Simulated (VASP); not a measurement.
# ZnCu (Pm-3m) in VASP: notebook

ZnCu is run at these levels: PBE+D3(BJ); tasks: single point, relaxation of cell and atoms.

All numbers are computed with VASP 6.6.1; they aren't measurements. Logs are shortened: lines on timing, memory, paths and dates and some standing lists are left out, and cuts for length are marked.

### Step 1. The cell of the first run

It takes space group Pm-3m (No. 221, cubic). Conventional cell: a = 2.910 Å, b = 2.910 Å, c = 2.910 Å, α = 90.00°, β = 90.00°, γ = 90.00°. Within 3.3 Å of Zn (site symmetry m-3m) lie 8 Cu at 2.52 Å and 6 Zn at 2.91 Å. Cu (site symmetry m-3m) has 8 Zn at 2.52 Å and 6 Cu at 2.91 Å within 3.3 Å.

### Step 2. Single point, PBE+D3(BJ)

Contents of INCAR:

```
SYSTEM = ZnCu
PREC = Accurate
ENCUT = 520
EDIFF = 1E-6
ISMEAR = 0
SIGMA = 0.1
LREAL = .FALSE.
LASPH = .TRUE.
NELM = 80
ALGO = Normal
ISIF = 2
LWAVE = .FALSE.
LCHARG = .FALSE.
GGA = PE
IVDW = 12
NBANDS = 18
```

Contents of KPOINTS:

```
regular mesh
0
G
  14 14 14
  0 0 0
```

Contents of POSCAR:

```
ZnCu
1.0
    2.9101969754      0.0000000000      0.0000000000
    0.0000000000      2.9101969754      0.0000000000
    0.0000000000      0.0000000000      2.9101969754
Zn Cu
1 1
Direct
    0.5000000000      0.5000000000      0.5000000000
    0.0000000000      0.0000000000      0.0000000000
```

Potentials or basis: VASP PAW PBE potentials, release 64 (Zn, Cu).

On the command line:

```
cat potpaw_PBE.64/Zn/POTCAR potpaw_PBE.64/Cu/POTCAR > POTCAR
mpirun -np 1 vasp_std > vasp.out
```

OUTCAR:

```text
SYSTEM = ZnCu
   PREC = Accurate
   ENCUT = 520
   EDIFF = 1E-6
   ISMEAR = 0
   LREAL = .FALSE.
   LASPH = .TRUE.
   NELM = 80
   ISIF = 2
   GGA = PE
   IVDW = 12
 IVDW          = 12

 ion  position               nearest neighbor table
   1  0.500  0.500  0.500-   2 2.52   2 2.52   2 2.52   2 2.52   2 2.52   2 2.52   2 2.52   2 2.52

   2  0.000  0.000  0.000-   1 2.52   1 2.52   1 2.52   1 2.52   1 2.52   1 2.52   1 2.52   1 2.52

  LATTYP: Found a simple cubic cell.
 ALAT       =     2.9101969754

  Lattice vectors:

 A1 = (   2.9101969754,   0.0000000000,   0.0000000000)
 A2 = (   0.0000000000,   2.9101969754,   0.0000000000)
 A3 = (   0.0000000000,   0.0000000000,   2.9101969754)

Analysis of symmetry for initial positions (statically):
=====================================================================
 Subroutine PRICEL returns:
 Original cell was already a primitive cell.

 Routine SETGRP: Setting up the symmetry group for a
 simple cubic supercell.

 Subroutine GETGRP returns: Found 48 space group operations
 (whereof 48 operations were pure point group operations)
 out of a pool of 48 trial point group operations.

The static configuration has the point symmetry O_h .

Analysis of symmetry for dynamics (positions and initial velocities):
=====================================================================
 Subroutine PRICEL returns:
 Original cell was already a primitive cell.

 Routine SETGRP: Setting up the symmetry group for a
 simple cubic supercell.

 Subroutine GETGRP returns: Found 48 space group operations
 (whereof 48 operations were pure point group operations)
 out of a pool of 48 trial point group operations.

The dynamic configuration has the point symmetry O_h .

 Subroutine INISYM returns: Found 48 space group operations
 (whereof 48 operations are pure point group operations),
 and found     1 'primitive' translations

----------------------------------------------------------------------------------------

                                     Primitive cell

  volume of cell :      24.6472

  direct lattice vectors                    reciprocal lattice vectors
     2.910196975  0.000000000  0.000000000     0.343619352  0.000000000  0.000000000
     0.000000000  2.910196975  0.000000000     0.000000000  0.343619352  0.000000000
     0.000000000  0.000000000  2.910196975     0.000000000  0.000000000  0.343619352

  length of vectors
     2.910196975  2.910196975  2.910196975     0.343619352  0.343619352  0.343619352

  position of ions in fractional coordinates (direct lattice)
     0.500000000  0.500000000  0.500000000
     0.000000000  0.000000000  0.000000000

  ion indices of the primitive-cell ions
   primitive index   ion index
                 1           1
                 2           2

----------------------------------------------------------------------------------------

 KPOINTS: regular mesh

Automatic generation of k-mesh.
 Grid dimensions read from file:
 generate k-points for:   14   14   14

 Generating k-lattice:

  Cartesian coordinates                     Fractional coordinates (reciprocal lattice)
     0.024544239  0.000000000  0.000000000     0.071428571  0.000000000  0.000000000
     0.000000000  0.024544239  0.000000000     0.000000000  0.071428571  0.000000000
     0.000000000  0.000000000  0.024544239     0.000000000  0.000000000  0.071428571

  Length of vectors
     0.024544239  0.024544239  0.024544239

  Shift w.r.t. Gamma in fractional coordinates (k-lattice)
     0.000000000  0.000000000  0.000000000

 Subroutine IBZKPT returns following result:
 ===========================================

 Found    120 irreducible k-points:

 Following reciprocal coordinates:
            Coordinates               Weight
  0.000000  0.000000  0.000000      1.000000
  0.071429  0.000000  0.000000      6.000000
  0.142857  0.000000  0.000000      6.000000
  0.214286  0.000000  0.000000      6.000000
  0.285714  0.000000  0.000000      6.000000
  0.357143  0.000000  0.000000      6.000000
[... 16 lines left out ...]
  0.285714  0.214286  0.000000     24.000000
  0.357143  0.214286  0.000000     24.000000
 [... further k-points ...]
   k-points           NKPTS =    120   k-points in BZ     NKDIM =    120   number of bands    NBANDS=     18
   number of dos      NEDOS =    301   number of ions     NIONS =      2
   total plane-waves  NPLWV =  13824
   dimension x,y,z NGX =    24 NGY =   24 NGZ =   24
   dimension x,y,z NGXF=    48 NGYF=   48 NGZF=   48
   ions per type =               1   1
   NGX,Y,Z   is equivalent  to a cutoff of  13.71, 13.71, 13.71 a.u.
   NGXF,Y,Z  is equivalent  to a cutoff of  27.42, 27.42, 27.42 a.u.
 SYSTEM =  ZnCu
   PREC   = accura    normal or accurate (medium, high low for compatibility)
   ISTART =      0    job   : 0-new  1-cont  2-samecut
   ICHARG =      2    charge: 1-file 2-atom 10-const
   ISPIN  =      1    spin polarized calculation?
   LNONCOLLINEAR =      F non collinear calculations
   LSORBIT =      F    spin-orbit coupling
   LASPH  =      T    aspherical Exc in radial PAW
   ENCUT  =  520.0 eV  38.22 Ry    6.18 a.u.   5.41  5.41  5.41*2*pi/ulx,y,z
   NELM   =     80;   NELMIN=  2; NELMDL= -5     # of ELM steps
   EDIFF  = 0.1E-05   stopping-criterion for ELM
   LREAL  =      F    real-space projection
   EDIFFG = 0.1E-04   stopping-criterion for IOM
   NSW    =      0    number of steps for IOM
   IBRION =     -1    ionic relax: 0-MD 1-quasi-New 2-CG
   NFREE  =      0    steps in history (QN), initial steepest desc. (CG)
   ISIF   =      2    stress and relaxation
   ISYM   =      2    0-nonsym 1-usesym 2-fastsym
   POTIM  = 0.5000    time-step for ionic-motion
   TEBEG  =    0.0;   TEEND  =   0.0 temperature during run
   PSTRESS=    0.0 pullay stress
   NELECT =      23.0000    total number of electrons
   NUPDOWN=      -1.0000    fix difference up-down
   EMIN   =  10.00;   EMAX   =-10.00  energy-range for DOS
   EFERMI =   0.00;   METHOD = LEGACY
   ISMEAR =     0;   SIGMA  =   0.10  broadening in eV -4-tet -1-fermi 0-gaus
   EFERMI_NEDOS =   21; number of points for ismear=-14 and -15
   IALGO  =     38    algorithm
   IMIX   =      4    mixing-type and parameters
     AMIX     =   0.40;   BMIX     =  1.00
     AMIX_MAG =   1.60;   BMIX_MAG =  1.00
  volume/ion in A,a.u.               =      12.32        83.16
  Fermi-wavevector in a.u.,A,eV,Ry     =   1.599785  3.023156 34.821571  2.559313
  Thomas-Fermi vector in A             =   2.697024
   LORBIT       =      0    0 simple, 1 ext, 2 COOP (PROOUT), +10 PAW based schemes
   GGA     = PE    functional components
   LHFCALC =     F    Hartree Fock is set to
   AEXX    =    0.0000 exact exchange contribution
   IVDW    =    12    specifies the selected vdW correction
   LEPSILON=     F    determine dielectric tensor
   LRPA    =     F    only Hartree local field effects (RPA)
 non-spin polarized calculation
 Gauss-broadening in eV      SIGMA  =   0.10
  energy-cutoff  :      520.00
  volume of cell :       24.65
 maximum number of plane-waves:       691
 NGX is ok and might be reduce to    24

 number of electron      22.9999984 magnetization

 Free energy of the ion-electron system (eV)
  ---------------------------------------------------
  ext. energy  EPLUGINS =         0.00000000
  ---------------------------------------------------
  free energy    TOTEN  =        -4.98291839 eV

  energy without entropy =       -4.98147580  energy(sigma->0) =       -4.98219710

 E-fermi :   5.9118     XC(G=0): -12.6027

 val. band max:        5.7891437980   @ k =   0.5000   0.5000   0.2143
 cond. band min:       5.9257529777   @ k =   0.4286   0.3571   0.2143
 fundamental gap:      0.1366091797
 Fermi energy:         5.9117618641

 k-point     1 :       0.0000    0.0000    0.0000
  band No.  band energies     occupation
      1      -4.7299      2.00000
      2      -2.0860      2.00000
      3      -2.0860      2.00000
      4      -1.3298      2.00000
      5      -1.3298      2.00000
      6      -1.3298      2.00000
[... 10 lines left out ...]
     17      18.7530      0.00000
     18      29.6833      0.00000

 k-point     2 :       0.0714    0.0000    0.0000
  band No.  band energies     occupation
      1      -4.6351      2.00000
      2      -2.0740      2.00000
      3      -2.0647      2.00000
      4      -1.3384      2.00000
      5      -1.3384      2.00000
      6      -1.3253      2.00000
[... 10 lines left out ...]
     17      19.3266      0.00000
     18      28.6130      0.00000

 k-point     3 :       0.1429    0.0000    0.0000
  band No.  band energies     occupation
      1      -4.3537      2.00000
      2      -2.0402      2.00000
      3      -2.0028      2.00000
      4      -1.3625      2.00000
      5      -1.3625      2.00000
      6      -1.3125      2.00000
[... 10 lines left out ...]
     17      21.3274      0.00000
     18      26.9019      0.00000

 k-point     4 :       0.2143    0.0000    0.0000
  band No.  band energies     occupation
      1      -3.8975      2.00000
      2      -1.9905      2.00000
      3      -1.9038      2.00000
      4      -1.3972      2.00000
      5      -1.3972      2.00000
      6      -1.2940      2.00000
[... 10 lines left out ...]
     17      23.9799      0.00000
     18      25.2302      0.00000

 k-point     5 :       0.2857    0.0000    0.0000
  band No.  band energies     occupation
      1      -3.2987      2.00000
      2      -1.9342      2.00000
      3      -1.7607      2.00000
      4      -1.4355      2.00000
      5      -1.4355      2.00000
      6      -1.2732      2.00000
[... 10 lines left out ...]
     17      23.3060      0.00000
     18      23.3060      0.00000

 k-point     6 :       0.3571    0.0000    0.0000
  band No.  band energies     occupation
      1      -2.6606      2.00000
      2      -1.8824      2.00000
      3      -1.5088      2.00000
      4      -1.4698      2.00000
      5      -1.4698      2.00000
      6      -1.2543      2.00000
[... 10 lines left out ...]
     17      21.5002      0.00000
     18      21.5002      0.00000

 k-point     7 :       0.4286    0.0000    0.0000
  band No.  band energies     occupation
      1      -2.2396      2.00000
      2      -1.8458      2.00000
      3      -1.4935      2.00000
      4      -1.4935      2.00000
      5      -1.2411      2.00000
      6      -0.9679      2.00000
[... 10 lines left out ...]
     17      19.8232      0.00000
     18      20.0682      0.00000

 k-point     8 :       0.5000    0.0000    0.0000
  band No.  band energies     occupation
      1      -2.1263      2.00000
      2      -1.8327      2.00000
      3      -1.5019      2.00000
      4      -1.5019      2.00000
      5      -1.2364      2.00000
      6      -0.4352      2.00000
[... 10 lines left out ...]
     17      19.5676      0.00000
     18      20.7002      0.00000
[... 229 lines left out ...]
     17      21.7968      0.00000
     18      22.7869      0.00000

 k-point    20 :       0.4286    0.1429    0.0000
  band No.  band energies     occupation
      1      -2.1085      2.00000
      2      -1.8019      2.00000
      3      -1.7102      2.00000
      4      -1.5144      2.00000
      5      -1.3156      2.00000
      6      -0.5332      2.00000
[... 10 lines left out ...]
     17      20.1541      0.00000
     18      21.8171      0.00000

 k-point    21 :       0.5000    0.1429    0.0000
  band No.  band energies     occupation
      1      -2.0102      2.00000
      2      -1.7663      2.00000
      3      -1.7497      2.00000
      4      -1.5235      2.00000
      5      -1.3145      2.00000
      6       0.1353      2.00000
[... 10 lines left out ...]
     17      20.3025      0.00000
     18      21.1473      0.00000

 k-point    22 :       0.2143    0.2143    0.0000
  band No.  band energies     occupation
      1      -3.1456      2.00000
      2      -1.9021      2.00000
      3      -1.7552      2.00000
      4      -1.4372      2.00000
      5      -1.4205      2.00000
      6      -1.3514      2.00000
[... 10 lines left out ...]
     17      23.8370      0.00000
     18      25.1130      0.00000

 k-point    23 :       0.2857    0.2143    0.0000
  band No.  band energies     occupation
      1      -2.6704      2.00000
      2      -1.8772      2.00000
      3      -1.6561      2.00000
      4      -1.4729      2.00000
      5      -1.3712      2.00000
      6      -1.3104      2.00000
[... 10 lines left out ...]
     17      23.7888      0.00000
     18      24.1173      0.00000

 k-point    24 :       0.3571    0.2143    0.0000
  band No.  band energies     occupation
      1      -2.2793      2.00000
      2      -1.8749      2.00000
      3      -1.6083      2.00000
      4      -1.5098      2.00000
      5      -1.3840      2.00000
      6      -0.8960      2.00000
[... 10 lines left out ...]
     17      22.1206      0.00000
     18      22.9868      0.00000

 [... further k-points ...]

------------------------ aborting loop because EDIFF is reached ----------------------------------------

 Edisp (eV)   -1.05260

 E8    (eV) :    -0.4470

  FORCE on cell =-STRESS in cart. coord.  units (eV):
  Direction    XX          YY          ZZ          XY          YZ          ZX
  --------------------------------------------------------------------------------------
  -------------------------------------------------------------------------------------
  Total       0.08892     0.08892     0.08892     0.00000     0.00000    -0.00000
  in kB       5.78026     5.78026     5.78026     0.00000     0.00000    -0.00000
  external pressure =        5.78 kB  Pullay stress =        0.00 kB

 VOLUME and BASIS-vectors are now :
 -----------------------------------------------------------------------------
  energy-cutoff  :      520.00
  volume of cell :       24.65
      direct lattice vectors                 reciprocal lattice vectors
     2.910196975  0.000000000  0.000000000     0.343619352  0.000000000  0.000000000
     0.000000000  2.910196975  0.000000000     0.000000000  0.343619352  0.000000000
     0.000000000  0.000000000  2.910196975     0.000000000  0.000000000  0.343619352

 POSITION                                       TOTAL-FORCE (eV/Angst)
 -----------------------------------------------------------------------------------
      1.45510      1.45510      1.45510         0.000000      0.000000      0.000000
      0.00000      0.00000      0.00000         0.000000      0.000000      0.000000
 -----------------------------------------------------------------------------------
    total drift:                                0.000000      0.000000     -0.000000

  FREE ENERGIE OF THE ION-ELECTRON SYSTEM (eV)
  ---------------------------------------------------
  free  energy   TOTEN  =        -6.0355206631 eV

  energy  without entropy=       -6.0340780763  energy(sigma->0) =       -6.03479937
```

It took 31 s on 1 thread of Intel Xeon (Emerald Rapids), shared host; peak memory 0.19 GiB.

What came out:

```
Free energy                : -6.0355 eV
Pressure                   : 0.6 GPa
Band gap on the k mesh     : zero (an odd number of electrons rules out a gap without spin polarisation)
Dispersion energy per atom : -0.526 eV
```

(Continued in part 2 of 2.)

The gap in the log of VASP goes by the Fermi energy; the results here count the filled bands.